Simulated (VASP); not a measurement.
# Hf (Fd-3m) in VASP: notebook

Runs on Hf. Level: LDA. Tasks: relaxation of cell and atoms, single point.

Program: VASP 6.6.1. These are calculated values, not measurements. Logs are shortened: lines on timing, memory, paths and dates and some standing lists are left out, and cuts for length are marked.

### Step 1. The cell of the first run

The structure is cubic, space group Fd-3m (No. 227). Conventional cell: a = 5.928 Å, b = 5.928 Å, c = 5.928 Å, α = 90.00°, β = 90.00°, γ = 90.00°. Within 3.4 Å of Hf (site symmetry -43m) lie 4 Hf at 2.57 Å.

This isn't the form of Hf at room conditions, which is hcp.

### Step 2. Relaxation of cell and atoms, LDA

INCAR reads:

```
ALGO = Normal
EDIFF = 1E-7
EDIFFG = -0.005
ENCUT = 500
GGA = CA
GGA_COMPAT = F
IBRION = 2
ISIF = 3
ISMEAR = -1
LASPH = T
LCHARG = F
LREAL = F
LWAVE = F
NELM = 120
NELMIN = 4
NSW = 60
PREC = Accurate
SIGMA = 0.05
```

KPOINTS reads:

```
k-points
0
Gamma
  11 11 11
```

POSCAR reads:

```
Hf
1.0
    0.0000000000      2.9640619452      2.9640619452
    2.9640619452      0.0000000000      2.9640619452
    2.9640619452      2.9640619452      0.0000000000
Hf
2
Direct
   -0.1250000000     -0.1250000000     -0.1250000000
    0.1250000000      0.1250000000      0.1250000000
```

Potentials or basis: VASP PAW LDA potentials, release 64 (Hf_pv).

Started as:

```
$ cat potpaw_LDA.64/Hf_pv/POTCAR > POTCAR
$ mpirun -np 1 vasp_std > vasp.out
```

OUTCAR:

```text
EDIFF = 1E-7
   EDIFFG = -0.005
   ENCUT = 500
   GGA = CA
   IBRION = 2
   ISIF = 3
   ISMEAR = -1
   LASPH = T
   LREAL = F
   NELM = 120
   NELMIN = 4
   NSW = 60
   PREC = Accurate

 ion  position               nearest neighbor table
   1  0.875  0.875  0.875-   2 2.57   2 2.57   2 2.57   2 2.57
   2  0.125  0.125  0.125-   1 2.57   1 2.57   1 2.57   1 2.57

  LATTYP: Found a face centered cubic cell.
 ALAT       =     5.9281238904

  Lattice vectors:

 A1 = (   0.0000000000,   2.9640619452,   2.9640619452)
 A2 = (   2.9640619452,   0.0000000000,   2.9640619452)
 A3 = (   2.9640619452,   2.9640619452,   0.0000000000)

Analysis of symmetry for initial positions (statically):
=====================================================================
 Subroutine PRICEL returns:
 Original cell was already a primitive cell.

 Routine SETGRP: Setting up the symmetry group for a
 face centered cubic supercell.

 Subroutine GETGRP returns: Found 48 space group operations
 (whereof 12 operations were pure point group operations)
 out of a pool of 48 trial point group operations.

The static configuration has the point symmetry D_3d.
 The point group associated with its full space group is O_h .

Analysis of symmetry for dynamics (positions and initial velocities):
=====================================================================
 Subroutine PRICEL returns:
 Original cell was already a primitive cell.

 Routine SETGRP: Setting up the symmetry group for a
 face centered cubic supercell.

 Subroutine GETGRP returns: Found 48 space group operations
 (whereof 12 operations were pure point group operations)
 out of a pool of 48 trial point group operations.

The dynamic configuration has the point symmetry D_3d.
 The point group associated with its full space group is O_h .

 Subroutine INISYM returns: Found 48 space group operations
 (whereof 12 operations are pure point group operations),
 and found     1 'primitive' translations

----------------------------------------------------------------------------------------

                                     Primitive cell

  volume of cell :      52.0825

  direct lattice vectors                    reciprocal lattice vectors
     0.000000000  2.964061945  2.964061945    -0.168687433  0.168687433  0.168687433
     2.964061945  0.000000000  2.964061945     0.168687433 -0.168687433  0.168687433
     2.964061945  2.964061945  0.000000000     0.168687433  0.168687433 -0.168687433

  length of vectors
     4.191816603  4.191816603  4.191816603     0.292175204  0.292175204  0.292175204

  position of ions in fractional coordinates (direct lattice)
     0.875000000  0.875000000  0.875000000
     0.125000000  0.125000000  0.125000000

[... 86 lines left out ...]
   PSTRESS=    0.0 pullay stress
   NELECT =      20.0000    total number of electrons
   NUPDOWN=      -1.0000    fix difference up-down
   EMIN   =  10.00;   EMAX   =-10.00  energy-range for DOS
   EFERMI =   0.00;   METHOD = LEGACY
   ISMEAR =    -1;   SIGMA  =   0.05  broadening in eV -4-tet -1-fermi 0-gaus
   EFERMI_NEDOS =   21; number of points for ismear=-14 and -15
   IALGO  =     38    algorithm
   IMIX   =      4    mixing-type and parameters
     AMIX     =   0.40;   BMIX     =  1.00
     AMIX_MAG =   1.60;   BMIX_MAG =  1.00
  volume/ion in A,a.u.               =      26.04       175.74
  Fermi-wavevector in a.u.,A,eV,Ry     =   1.189929  2.248639 19.264897  1.415930
  Thomas-Fermi vector in A             =   2.326025
   LORBIT       =      0    0 simple, 1 ext, 2 COOP (PROOUT), +10 PAW based schemes
   GGA     = CA    functional components
   LHFCALC =     F    Hartree Fock is set to
   AEXX    =    0.0000 exact exchange contribution
   IVDW    =     0    specifies the selected vdW correction
   LEPSILON=     F    determine dielectric tensor
   LRPA    =     F    only Hartree local field effects (RPA)
 conjugate gradient relaxation of ions
 non-spin polarized calculation
  energy-cutoff  :      500.00
  volume of cell :       52.08
 maximum number of plane-waves:      1363
   NGX = 15   NGY = 15   NGZ = 15

--------------------------------------- Ionic step        1  -------------------------------------------

 number of electron      19.9999999 magnetization

 Free energy of the ion-electron system (eV)
  ---------------------------------------------------
  ext. energy  EPLUGINS =         0.00000000
  ---------------------------------------------------
  free energy    TOTEN  =       -15.84323501 eV

  energy without entropy =      -15.81051424  energy(sigma->0) =      -15.82687462

 E-fermi :   3.1251     XC(G=0): -10.4639

 val. band max:        3.1234043850   @ k =   0.1818   0.0000   0.0000
 cond. band min:       3.1310213234   @ k =  -0.2727   0.3636   0.0909
 fundamental gap:      0.0076169385
 Fermi energy:         3.1250533053

 k-point     1 :       0.0000    0.0000    0.0000
  band No.  band energies     occupation
      1     -27.8631      2.00000
      2     -27.8631      2.00000
      3     -27.8631      2.00000
      4     -26.5910      2.00000
      5     -26.5910      2.00000
      6     -26.5910      2.00000
      7      -2.6884      2.00000
      8       2.0757      2.00000
      9       2.0757      2.00000
     10       3.2404      0.18097
     11       3.2404      0.18097
     12       3.2404      0.18097
     13       5.6797      0.00000
     14       5.6797      0.00000
[... 492 lines left out ...]
  FREE ENERGIE OF THE ION-ELECTRON SYSTEM (eV)
  ---------------------------------------------------
  free  energy   TOTEN  =       -15.9565814953 eV

  energy  without entropy=      -15.9180477772  energy(sigma->0) =      -15.93731464

[... ionic steps 4 to 15 ...]

--------------------------------------- Ionic step       16  -------------------------------------------

 number of electron      20.0000001 magnetization

------------------------ aborting loop because EDIFF is reached ----------------------------------------
[... 67 lines left out ...]
--------------------------------------- Ionic step       18  -------------------------------------------

 number of electron      20.0000000 magnetization

 Free energy of the ion-electron system (eV)
  ---------------------------------------------------
  ext. energy  EPLUGINS =         0.00000000
  ---------------------------------------------------
  free energy    TOTEN  =       -15.95659454 eV

  energy without entropy =      -15.91807418  energy(sigma->0) =      -15.93733436

 E-fermi :   2.2541     XC(G=0):  -9.8930

 val. band max:        2.2218752907   @ k =  -0.3636   0.3636   0.0909
 cond. band min:       2.2558250243   @ k =   0.2727   0.0909   0.0000
 fundamental gap:      0.0339497335
 Fermi energy:         2.2540707971

 k-point     1 :       0.0000    0.0000    0.0000
  band No.  band energies     occupation
      1     -28.5766      2.00000
      2     -28.5766      2.00000
      3     -28.5766      2.00000
      4     -27.6669      2.00000
      5     -27.6669      2.00000
      6     -27.6669      2.00000
      7      -3.1823      2.00000
      8       1.6013      2.00000
      9       1.6013      2.00000
     10       2.4027      0.09729
     11       2.4027      0.09729
     12       2.4027      0.09729
     13       4.5688      0.00000
     14       4.5688      0.00000
[... 420 lines left out ...]
  FREE ENERGIE OF THE ION-ELECTRON SYSTEM (eV)
  ---------------------------------------------------
  free  energy   TOTEN  =       -15.9565945449 eV

  energy  without entropy=      -15.9180741847  energy(sigma->0) =      -15.93733436

 reached required accuracy - stopping structural energy minimisation
```

OSZICAR:

```text
N       E                     dE             d eps       ncg     rms          rms(c)
DAV:   1     0.506663200512E+02    0.50666E+02   -0.11292E+04  1608   0.129E+03
DAV:   2    -0.140595583651E+02   -0.64726E+02   -0.63600E+02  2000   0.263E+02
DAV:   3    -0.160941463390E+02   -0.20346E+01   -0.19949E+01  2194   0.310E+01
[... 117 lines left out ...]
       N       E                     dE             d eps       ncg     rms          rms(c)
DAV:   1    -0.159566065328E+02   -0.14298E-04   -0.25155E-04  1568   0.128E-01    0.259E-02
DAV:   2    -0.159565964654E+02    0.10067E-04   -0.23332E-05  1568   0.345E-02    0.925E-03
DAV:   3    -0.159565946207E+02    0.18447E-05   -0.62998E-06  1748   0.166E-02    0.385E-03
DAV:   4    -0.159565945449E+02    0.75736E-07   -0.22911E-07  1490   0.368E-03
  18 F= -.15956595E+02 E0= -.15937334E+02  d E =-.588013E-05
```

CONTCAR:

```text
Hf
   1.00000000000000
     0.0000000000000000    3.1004031237925753    3.1004031237925753
     3.1004031237925753   -0.0000000000000000    3.1004031237925753
     3.1004031237925753    3.1004031237925753    0.0000000000000000
  Hf
     2
Direct
     0.8750000000000000    0.8750000000000000    0.8750000000000000
     0.1250000000000000    0.1250000000000000    0.1250000000000000

  0.00000000E+00  0.00000000E+00  0.00000000E+00
  0.00000000E+00  0.00000000E+00  0.00000000E+00
```

It took 2.4 min on 1 thread of Intel Xeon (Emerald Rapids), shared host; peak memory 0.18 GiB.

Results:

| Item | Value |
| --- | --- |
| Free energy | -15.9566 eV |
| Relaxed volume | 29.80 Å³/atom |
| Relaxed cell | a = 4.385 Å, b = 4.385 Å, c = 4.385 Å, α = 60.00°, β = 60.00°, γ = 60.00° |
| Space group after relaxing (to 0.1 Å) | Fd-3m (No. 227) |
| Energy gained by relaxing | 56.7 meV/atom |
| Ionic steps | 18 |
| Pressure after relaxing | 0.0 GPa |
| Band gap on the k mesh | zero (bands 10 and 11 overlap by 0.62 eV) |

The path:
| step | energy change (eV) | largest force (eV/Å) | pressure (GPa) | volume (Å³) |
| --- | --- | --- | --- | --- |
| 1 | 0.0000 | 0.0000 | 5.40 | 52.08 |
| 2 | -0.1126 | 0.0000 | 0.35 | 58.98 |
| 3 | -0.1133 | 0.0000 | -0.05 | 59.73 |
| 4 | -0.1134 | 0.0000 | 0.04 | 59.57 |
| 5 | -0.1134 | 0.0000 | 0.04 | 59.57 |
| 6 | -0.1134 | 0.0000 | 0.04 | 59.57 |
| 7 | -0.1134 | 0.0000 | 0.03 | 59.57 |
| 8 | -0.1134 | 0.0000 | 0.03 | 59.57 |
| 9 | -0.1134 | 0.0000 | 0.03 | 59.57 |
| 10 | -0.1134 | 0.0000 | 0.03 | 59.57 |
| 11 | -0.1134 | 0.0000 | 0.03 | 59.57 |
| 12 | -0.1134 | 0.0000 | 0.03 | 59.57 |
| 13 | -0.1134 | 0.0000 | 0.03 | 59.57 |
| 14 | -0.1134 | 0.0000 | 0.03 | 59.57 |
| 15 | -0.1134 | 0.0000 | 0.03 | 59.57 |
| 16 | -0.1134 | 0.0000 | 0.03 | 59.58 |
| 17 | -0.1134 | 0.0000 | 0.03 | 59.59 |
| 18 | -0.1134 | 0.0000 | 0.02 | 59.61 |

Final structure:
```
CELL_PARAMETERS angstrom
0.00000 3.10040 3.10040
3.10040 0.00000 3.10040
3.10040 3.10040 0.00000
ATOMIC_POSITIONS crystal
Hf 0.87500 0.87500 0.87500
Hf 0.12500 0.12500 0.12500
```

Caveat: spin-orbit coupling is left out, which moves the levels of the heavy elements.

### Step 3. Single point, LDA (15.66 Å³/atom)

This run uses another cell than the first one, of 15.66 Å³/atom.

INCAR reads:

```
  ALGO = Normal
  EDIFF = 1E-6
  ENCUT = 500
  GGA = CA
  GGA_COMPAT = False
  ISIF = 2
  ISMEAR = -1
  LASPH = True
  LCHARG = False
  LREAL = False
  LWAVE = False
  NBANDS = 17
  NELM = 120
  PREC = Accurate
  SIGMA = 0.05
```

KPOINTS is that of step 2.

POSCAR reads:

```
Hf
1.0
    0.0000000000      2.5020912573      2.5020912573
    2.5020912573      0.0000000000      2.5020912573
    2.5020912573      2.5020912573      0.0000000000
Hf
2
Direct
   -0.1250000000     -0.1250000000     -0.1250000000
    0.1250000000      0.1250000000      0.1250000000
```

Potentials or basis: VASP PAW LDA potentials, release 64 (Hf_pv).

Started as:

```
$ cat potpaw_LDA.64/Hf_pv/POTCAR > POTCAR
$ mpirun -np 1 vasp_std > vasp.out
```

Run time: 22 s. Hardware: 1 thread of Intel Xeon 8481C, shared host; peak memory 0.15 GiB.

Results (log left out):

```yaml
Free_energy: -11.1020 eV
Pressure: 102.3 GPa
Band_gap_on_the_k_mesh: zero (bands 10 and 11 overlap by 1.48 eV)
```

Levels at points of the mesh, in eV from the Fermi level:
```
           k point  band 6  band 7  band 8  band 9  band 10  band 11  band 12  band 13  band 14  band 15
(0.00, 0.00, 0.00)  -28.99   -7.06   -3.08   -3.08     0.25     0.25     0.25     4.72     4.72     4.72
```

Caveat: the cell stands under pressure; spin-orbit coupling is left out, which moves the levels of the heavy elements.

The gap in the log of VASP goes by the Fermi energy; the results here count the filled bands.